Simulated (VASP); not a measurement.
# Bi2S3 (P-42_1m) in VASP: relaxation of cell and atoms with PBE

Aim: the relaxation of cell and atoms of Bi2S3 with PBE.

All numbers are computed with VASP 6.6.1; they aren't measurements. Logs are shortened: lines on timing, memory, paths and dates and some standing lists are left out, and cuts for length are marked.

### Step 1. The cell of the first run

The structure is tetragonal, space group P-42_1m (No. 113). The conventional cell has a = 7.240 Å, b = 7.240 Å, c = 4.704 Å, α = 90.00°, β = 90.00°, γ = 90.00°. Bi (site symmetry m) has 6 S at 2.69 to 2.83 Å within 3.6 Å. Within 3.7 Å of S (site symmetry -4) lie 4 Bi at 2.83 Å and 4 S at 3.01 Å. Within 3.6 Å of S (site symmetry m) lie 4 Bi at 2.69 to 2.75 Å and 3 S at 3.01 Å.

The cell was generated, and may not be a known phase.

### Step 2. Relaxation of cell and atoms, PBE

INCAR reads:

```
SYSTEM = Bi2S3
PREC = Accurate ; ENCUT = 500
EDIFF = 1E-7 ; ISMEAR = 0
SIGMA = 0.15 ; LREAL = .FALSE.
LASPH = .TRUE. ; NELM = 120
ALGO = Normal ; ISIF = 3
LWAVE = .FALSE. ; LCHARG = .FALSE.
GGA = PE ; IBRION = 2
NSW = 36 ; EDIFFG = -0.08
GGA_COMPAT = .FALSE. ; NELMIN = 4
```

KPOINTS reads:

```
Automatic mesh
0
G
  2 2 3
  0 0 0
```

POSCAR reads:

```
Bi2S3
1.0
    7.2396323600      0.0000000000      0.0000000000
    0.0000000000      7.2396323600      0.0000000000
    0.0000000000      0.0000000000      4.7036908300
Bi S
4 6
Direct
    0.7250000200      0.2250000200      0.7500000000
    0.2250000200      0.2749999800      0.2500000000
    0.2749999800      0.7749999800      0.7500000000
    0.7749999800      0.7250000200      0.2500000000
    0.5000000000      0.5000000000      0.0000000000
    0.0000000000      0.0000000000      0.0000000000
    0.8530000000      0.3530000000      0.2500000000
    0.3530000000      0.1470000000      0.7500000000
    0.1470000000      0.6470000000      0.2500000000
    0.6470000000      0.8530000000      0.7500000000
```

Potentials or basis: VASP PAW PBE potentials, release 64 (Bi_d, S).

Run with:

```console
cat potpaw_PBE.64/Bi_d/POTCAR potpaw_PBE.64/S/POTCAR > POTCAR
mpirun -np 1 vasp_std > vasp.out
```

OUTCAR:

```text
SYSTEM = Bi2S3
   PREC = Accurate
   ENCUT = 500
   EDIFF = 1E-7
   ISMEAR = 0
   LREAL = .FALSE.
   LASPH = .TRUE.
   NELM = 120
   ISIF = 3
   GGA = PE
   IBRION = 2
   NSW = 36
   EDIFFG = -0.08
   NELMIN = 4

 ion  position               nearest neighbor table
   1  0.725  0.225  0.750-   7 2.69   7 2.69  10 2.75   8 2.75   5 2.83   6 2.83
   2  0.225  0.275  0.250-   8 2.69   8 2.69   9 2.75   7 2.75   5 2.83   6 2.83
   3  0.275  0.775  0.750-   9 2.69   9 2.69  10 2.75   8 2.75   5 2.83   6 2.83
   4  0.775  0.725  0.250-  10 2.69  10 2.69   7 2.75   9 2.75   5 2.83   6 2.83
   5  0.500  0.500  0.000-   1 2.83   2 2.83   3 2.83   4 2.83
   6  0.000  0.000  0.000-   1 2.83   2 2.83   3 2.83   4 2.83
   7  0.853  0.353  0.250-   1 2.69   1 2.69   4 2.75   2 2.75
   8  0.353  0.147  0.750-   2 2.69   2 2.69   3 2.75   1 2.75
   9  0.147  0.647  0.250-   3 2.69   3 2.69   4 2.75   2 2.75
  10  0.647  0.853  0.750-   4 2.69   4 2.69   1 2.75   3 2.75

  LATTYP: Found a simple tetragonal cell.
 ALAT       =     7.2396323600
 C/A-ratio  =     0.6497140457

  Lattice vectors:

 A1 = (   7.2396323600,   0.0000000000,   0.0000000000)
 A2 = (   0.0000000000,   7.2396323600,   0.0000000000)
 A3 = (   0.0000000000,   0.0000000000,   4.7036908300)

Analysis of symmetry for initial positions (statically):
=====================================================================
 Subroutine PRICEL returns:
 Original cell was already a primitive cell.

 Routine SETGRP: Setting up the symmetry group for a
 simple tetragonal supercell.

 Subroutine GETGRP returns: Found  8 space group operations
 (whereof  4 operations were pure point group operations)
 out of a pool of 16 trial point group operations.

The static configuration has the point symmetry S_4 .
 The point group associated with its full space group is D_2d.

Analysis of symmetry for dynamics (positions and initial velocities):
=====================================================================
 Subroutine PRICEL returns:
 Original cell was already a primitive cell.

 Routine SETGRP: Setting up the symmetry group for a
 simple tetragonal supercell.

 Subroutine GETGRP returns: Found  8 space group operations
 (whereof  4 operations were pure point group operations)
 out of a pool of 16 trial point group operations.

The dynamic configuration has the point symmetry S_4 .
 The point group associated with its full space group is D_2d.

 Subroutine INISYM returns: Found  8 space group operations
 (whereof  4 operations are pure point group operations),
 and found     1 'primitive' translations

----------------------------------------------------------------------------------------

                                     Primitive cell

  volume of cell :     246.5311

  direct lattice vectors                    reciprocal lattice vectors
     7.239632360  0.000000000  0.000000000     0.138128561  0.000000000  0.000000000
     0.000000000  7.239632360  0.000000000     0.000000000  0.138128561  0.000000000
     0.000000000  0.000000000  4.703690830     0.000000000  0.000000000  0.212599007

  length of vectors
     7.239632360  7.239632360  4.703690830     0.138128561  0.138128561  0.212599007

  position of ions in fractional coordinates (direct lattice)
     0.725000020  0.225000020  0.750000000
     0.225000020  0.274999980  0.250000000
     0.274999980  0.774999980  0.750000000
     0.774999980  0.725000020  0.250000000
     0.500000000  0.500000000  0.000000000
     0.000000000  0.000000000  0.000000000
     0.853000000  0.353000000  0.250000000
     0.353000000  0.147000000  0.750000000
     0.147000000  0.647000000  0.250000000
     0.647000000  0.853000000  0.750000000

  ion indices of the primitive-cell ions
   primitive index   ion index
                 1           1
                 2           2
                 3           3
                 4           4
                 5           5
                 6           6
                 7           7
                 8           8
                 9           9
                10          10

----------------------------------------------------------------------------------------

 KPOINTS: Automatic mesh

Automatic generation of k-mesh.
 Grid dimensions read from file:
 generate k-points for:    2    2    3

 Generating k-lattice:

  Cartesian coordinates                     Fractional coordinates (reciprocal lattice)
     0.069064280  0.000000000  0.000000000     0.500000000  0.000000000  0.000000000
     0.000000000  0.069064280  0.000000000     0.000000000  0.500000000  0.000000000
     0.000000000  0.000000000  0.070866336     0.000000000  0.000000000  0.333333333

  Length of vectors
     0.069064280  0.069064280  0.070866336

  Shift w.r.t. Gamma in fractional coordinates (k-lattice)
     0.000000000  0.000000000  0.000000000

 Subroutine IBZKPT returns following result:
 ===========================================

 Found      6 irreducible k-points:

 Following reciprocal coordinates:
            Coordinates               Weight
  0.000000  0.000000  0.000000      1.000000
  0.500000  0.000000  0.000000      2.000000
  0.500000  0.500000  0.000000      1.000000
  0.000000  0.000000  0.333333      2.000000
  0.500000  0.000000  0.333333      4.000000
  0.500000  0.500000  0.333333      2.000000
   k-points           NKPTS =      6   k-points in BZ     NKDIM =      6   number of bands    NBANDS=     57
   number of dos      NEDOS =    301   number of ions     NIONS =     10
   total plane-waves  NPLWV = 104976
   dimension x,y,z NGX =    54 NGY =   54 NGZ =   36
   dimension x,y,z NGXF=   108 NGYF=  108 NGZF=   72
   ions per type =               4   6
   NGX,Y,Z   is equivalent  to a cutoff of  12.40, 12.40, 12.72 a.u.
   NGXF,Y,Z  is equivalent  to a cutoff of  24.80, 24.80, 25.45 a.u.
 SYSTEM =  Bi2S3
   PREC   = accura    normal or accurate (medium, high low for compatibility)
   ISTART =      0    job   : 0-new  1-cont  2-samecut
   ICHARG =      2    charge: 1-file 2-atom 10-const
   ISPIN  =      1    spin polarized calculation?
   LNONCOLLINEAR =      F non collinear calculations
   LSORBIT =      F    spin-orbit coupling
   LASPH  =      T    aspherical Exc in radial PAW
   ENCUT  =  500.0 eV  36.75 Ry    6.06 a.u.  13.20 13.20  8.58*2*pi/ulx,y,z
   NELM   =    120;   NELMIN=  4; NELMDL= -5     # of ELM steps
   EDIFF  = 0.1E-06   stopping-criterion for ELM
   LREAL  =      F    real-space projection
   EDIFFG = -.8E-01   stopping-criterion for IOM
   NSW    =     36    number of steps for IOM
   IBRION =      2    ionic relax: 0-MD 1-quasi-New 2-CG
   NFREE  =      1    steps in history (QN), initial steepest desc. (CG)
   ISIF   =      3    stress and relaxation
   ISYM   =      2    0-nonsym 1-usesym 2-fastsym
   POTIM  = 0.5000    time-step for ionic-motion
   TEBEG  =    0.0;   TEEND  =   0.0 temperature during run
   PSTRESS=    0.0 pullay stress
   NELECT =      96.0000    total number of electrons
   NUPDOWN=      -1.0000    fix difference up-down
   EMIN   =  10.00;   EMAX   =-10.00  energy-range for DOS
   EFERMI =   0.00;   METHOD = LEGACY
   ISMEAR =     0;   SIGMA  =   0.15  broadening in eV -4-tet -1-fermi 0-gaus
   EFERMI_NEDOS =   21; number of points for ismear=-14 and -15
   IALGO  =     38    algorithm
   IMIX   =      4    mixing-type and parameters
     AMIX     =   0.40;   BMIX     =  1.00
     AMIX_MAG =   1.60;   BMIX_MAG =  1.00
  volume/ion in A,a.u.               =      24.65       166.37
  Fermi-wavevector in a.u.,A,eV,Ry     =   1.195477  2.259124 19.444981  1.429166
  Thomas-Fermi vector in A             =   2.331442
   LORBIT       =      0    0 simple, 1 ext, 2 COOP (PROOUT), +10 PAW based schemes
   GGA     = PE    functional components
   LHFCALC =     F    Hartree Fock is set to
   AEXX    =    0.0000 exact exchange contribution
   IVDW    =     0    specifies the selected vdW correction
   LEPSILON=     F    determine dielectric tensor
   LRPA    =     F    only Hartree local field effects (RPA)
 conjugate gradient relaxation of ions
 non-spin polarized calculation
 Gauss-broadening in eV      SIGMA  =   0.15
  energy-cutoff  :      500.00
  volume of cell :      246.53
 maximum number of plane-waves:      6300
 NGX is ok and might be reduce to    54
   NGX = 27   NGY = 27   NGZ = 17

--------------------------------------- Ionic step        1  -------------------------------------------

 number of electron      95.9999982 magnetization

 Free energy of the ion-electron system (eV)
  ---------------------------------------------------
  ext. energy  EPLUGINS =         0.00000000
  ---------------------------------------------------
  free energy    TOTEN  =       -39.14956968 eV

  energy without entropy =      -39.14951144  energy(sigma->0) =      -39.14954056

------------------------ aborting loop because EDIFF is reached ----------------------------------------

  FORCE on cell =-STRESS in cart. coord.  units (eV):
  Direction    XX          YY          ZZ          XY          YZ          ZX
  --------------------------------------------------------------------------------------
  -------------------------------------------------------------------------------------
  Total       19.2655079     19.2655079     13.4566157      0.0000000     -0.0000000      0.0000000
  in kB      125.2043025    125.2043025     87.4529854      0.0000000     -0.0000000      0.0000000
  external PRESSURE =     112.6205301 kB  Pullay stress =       0.0000000 kB
[... 113 lines left out ...]
  FREE ENERGIE OF THE ION-ELECTRON SYSTEM (eV)
  ---------------------------------------------------
  free  energy   TOTEN  =       -40.4521526804 eV

  energy  without entropy=      -40.4521520995  energy(sigma->0) =      -40.45215239

 E-fermi :   4.8714     XC(G=0):  -9.1145

 val. band max:        4.4980158494   @ k =   0.0000   0.0000   0.0000
 cond. band min:       5.2673301567   @ k =   0.5000   0.5000   0.0000
 fundamental gap:      0.7693143073
 Fermi energy:         4.8714156032

 k-point     1 :       0.0000    0.0000    0.0000
  band No.  band energies     occupation
      1     -18.5528      2.00000
      2     -18.5480      2.00000
      3     -18.5480      2.00000
      4     -18.5451      2.00000
      5     -18.5369      2.00000
      6     -18.5343      2.00000
[... 349 lines left out ...]
     56       8.1853      0.00000
     57       8.1854      0.00000

[... ionic steps 4 to 15 ...]

--------------------------------------- Ionic step       16  -------------------------------------------

 number of electron      96.0000032 magnetization

------------------------ aborting loop because EDIFF is reached ----------------------------------------
[... 83 lines left out ...]
--------------------------------------- Ionic step       18  -------------------------------------------

 number of electron      96.0000032 magnetization

 Free energy of the ion-electron system (eV)
  ---------------------------------------------------
  ext. energy  EPLUGINS =         0.00000000
  ---------------------------------------------------
  free energy    TOTEN  =       -42.14530703 eV

  energy without entropy =      -42.14474480  energy(sigma->0) =      -42.14502592

 E-fermi :   5.3019     XC(G=0):  -9.5921

 val. band max:        4.9897271556   @ k =   0.5000   0.5000   0.0000
 cond. band min:       5.5749151155   @ k =   0.0000   0.0000   0.0000
 fundamental gap:      0.5851879599
 Fermi energy:         5.3019031286

 k-point     1 :       0.0000    0.0000    0.0000
  band No.  band energies     occupation
      1     -17.8062      2.00000
      2     -17.8028      2.00000
      3     -17.8022      2.00000
      4     -17.8022      2.00000
      5     -17.7980      2.00000
      6     -17.7928      2.00000
[... 386 lines left out ...]
  FREE ENERGIE OF THE ION-ELECTRON SYSTEM (eV)
  ---------------------------------------------------
  free  energy   TOTEN  =       -42.1453070348 eV

  energy  without entropy=      -42.1447447984  energy(sigma->0) =      -42.14502592

 reached required accuracy - stopping structural energy minimisation
```

It took 32 min on 1 thread of Oxide Virtual Turin-like, shared host; peak memory 0.31 GiB.

Results:

```yaml
Free_energy: -42.1453 eV
Relaxed_volume: 25.85 Å³/atom
Relaxed_cell: a = 7.881 Å, b = 7.881 Å, c = 4.161 Å, α = 90.00°, β = 90.00°, γ = 90.00°
Space_group_after_relaxing_to_0.1_Å: P-42_1m (No. 113)
Energy_gained_by_relaxing: 299.6 meV/atom
Ionic_steps: 18
Pressure_after_relaxing: 0.0 GPa
Largest_force_after_relaxing: 0.079 eV/Å
Band_gap_on_the_k_mesh: 0.59 eV (least direct gap 0.85 eV)
```

Forces in eV/Å, atoms in the order of the input:
```
Bi   0.010  0.010  0.012
Bi   0.010 -0.010 -0.012
Bi  -0.010 -0.010  0.012
Bi  -0.010  0.010 -0.012
S    0.000  0.000  0.000
S    0.000  0.000  0.000
S    0.005  0.005  0.079
S    0.005 -0.005 -0.079
S   -0.005 -0.005  0.079
S   -0.005  0.005 -0.079
```

Step by step:
```
step  energy change (eV)  largest force (eV/Å)  pressure (GPa)  volume (Å³)
   1              0.0000                0.7165           11.26       246.53
   2             -0.9345                0.6071           -4.35       313.60
   3             -1.3026                0.5580           -0.35       286.92
   4             -1.4453                0.5414           -0.33       286.87
   5             -1.7944                0.5387           -0.31       286.39
   6             -2.1383                0.6055           -0.34       283.88
   7             -2.3637                0.5012           -0.31       280.41
   8             -2.7245                0.5572            0.00       270.09
   9             -2.7355                0.6347            0.11       267.84
  10             -2.8684                0.3743           -0.06       265.09
  11             -2.9205                0.1778           -0.08       262.00
  12             -2.9507                0.1954           -0.04       260.99
  13             -2.9653                0.2439            0.10       259.53
  14             -2.9826                0.1328           -0.16       259.64
  15             -2.9846                0.1112           -0.28       259.69
  16             -2.9903                0.1119            0.35       257.23
  17             -2.9905                0.1083            0.26       257.55
  18             -2.9957                0.0795            0.03       258.47
```

Final structure:
```yaml
crystal:
  lattice:
    - [7.88140, 0.00000, 0.00000]
    - [0.00000, 7.88140, 0.00000]
    - [0.00000, 0.00000, 4.16100]
  atoms:
    - { symbol: Bi, position: [0.69886, 0.19886, 0.88499] }
    - { symbol: Bi, position: [0.19886, 0.30114, 0.11501] }
    - { symbol: Bi, position: [0.30114, 0.80114, 0.88499] }
    - { symbol: Bi, position: [0.80114, 0.69886, 0.11501] }
    - { symbol: S, position: [0.50000, 0.50000, 0.00000] }
    - { symbol: S, position: [0.00000, 0.00000, 0.00000] }
    - { symbol: S, position: [0.85404, 0.35404, 0.41807] }
    - { symbol: S, position: [0.35404, 0.14596, 0.58193] }
    - { symbol: S, position: [0.14596, 0.64596, 0.41807] }
    - { symbol: S, position: [0.64596, 0.85404, 0.58193] }
```

Caveat: the k points lie up to 0.50 Å⁻¹ apart in the final cell; spin-orbit coupling is left out, which moves the levels of the heavy elements; the relaxation stopped at a loose force limit of 0.08 eV/Å, so its end isn't a converged minimum. A k mesh can miss the band edges.
